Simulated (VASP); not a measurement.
A run of VASP 6.6.1 is set up as follows.

The input INCAR:

```
PREC = Accurate
ENCUT = 400
EDIFF = 1E-6
ISMEAR = 0
SIGMA = 0.03
LREAL = F
LASPH = T
NELM = 120
ALGO = Normal
ISIF = 2
LWAVE = F
LCHARG = F
LDIPOL = T
IDIPOL = 3
DIPOL = 0.5 0.5 0.500
GGA = PE
NBANDS = 20
GGA_COMPAT = F
NELMDL = -8
```

File KPOINTS:

```
Automatic mesh
0
Gamma
  12 12 1
```

POSCAR

```
SnSe2
1.0
    3.8151077944      0.0000000000      0.0000000000
   -1.9075538972      3.3039802681      0.0000000000
    0.0000000000      0.0000000000     19.1538737129
Se Sn
2 1
Direct
    0.3333333333      0.6666666667      0.4176700818
    0.6666666667      0.3333333333      0.5823299182
    0.0000000000      0.0000000000      0.5000000000
```

Potentials or basis: VASP PAW PBE potentials, release 64 (Se, Sn_d).

Command:

```console
$ cat potpaw_PBE.64/Se/POTCAR potpaw_PBE.64/Sn_d/POTCAR > POTCAR
$ mpirun -np 1 vasp_std > vasp.out
```

Question: Estimate the largest force.

Answer: 0.358 eV/Å.

Question: What does it give for the band gap on the k mesh?

Answer: 0.84 eV (least direct gap 1.17 eV).

Forces in eV/Å, atoms in the order of the input:
```
Se   0.000  0.000 -0.358
Se   0.000  0.000  0.358
Sn   0.000  0.000  0.000
```

Caveat: spin-orbit coupling is left out, which moves the levels of the heavy elements.

Run time: the PBE single point behind this (3 atoms in its input) took 2.3 min (wall time) on one MPI rank of Intel Xeon 8481C. The host was shared, so the time is rough.
